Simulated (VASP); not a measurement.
Here is a VASP 6.6.1 calculation.

The input INCAR:

```
SYSTEM = Hf
  PREC = Accurate
  ENCUT = 400
  EDIFF = 1E-6
  ISMEAR = 1
  SIGMA = 0.1
  LREAL = .FALSE.
  LASPH = .TRUE.
  NELM = 120
  ALGO = Normal
  ISIF = 2
  LWAVE = .FALSE.
  LCHARG = .TRUE.
  LDIPOL = .TRUE.
  IDIPOL = 3
  DIPOL = 0.5 0.5 0.433
  GGA = PE
  IVDW = 12
  LELF = .TRUE.
  LVHAR = .TRUE.
  LVACPOTAV = .TRUE.
  NBANDS = 22
  GGA_COMPAT = .FALSE.
  NELMDL = -8
```

KPOINTS

```
Automatic mesh
0
G
  12 12 1
  0 0 0
```

The input POSCAR:

```
Hf
1.0
    3.0912746042      0.0000000000      0.0000000000
   -1.5456373021      2.6771223373      0.0000000000
    0.0000000000      0.0000000000     21.9067976071
Hf
3
Direct
    0.6666666667      0.3333333333      0.3195355216
    0.3333333333      0.6666666667      0.4299640413
    0.6666666667      0.3333333333      0.5483535852
```

Potentials or basis: VASP PAW PBE potentials, release 64 (Hf_pv).

The run is started by

```sh
$ cat potpaw_PBE.64/Hf_pv/POTCAR > POTCAR
$ mpirun -np 1 vasp_std > vasp.out
```

**Question.** Predict the largest force.

**Answer.** 0.494 eV/Å.

**Question.** Estimate the band gap on the k mesh.

**Answer.** Zero (bands 15 and 16 overlap by 0.88 eV).

**Question.** Estimate the dispersion energy per atom.

**Answer.** -0.313 eV.

Forces on the atoms (eV/Å):
```
Hf   0.000  0.000 -0.173
Hf   0.000  0.000  0.494
Hf   0.000  0.000 -0.320
```

Caveat: spin-orbit coupling is left out, which moves the levels of the heavy elements.

Run time: the PBE+D3(BJ) single point behind this (3 atoms in its input) took 4 min on one MPI rank of Intel Xeon 8259CL. The host was shared with other jobs, which can slow a run.
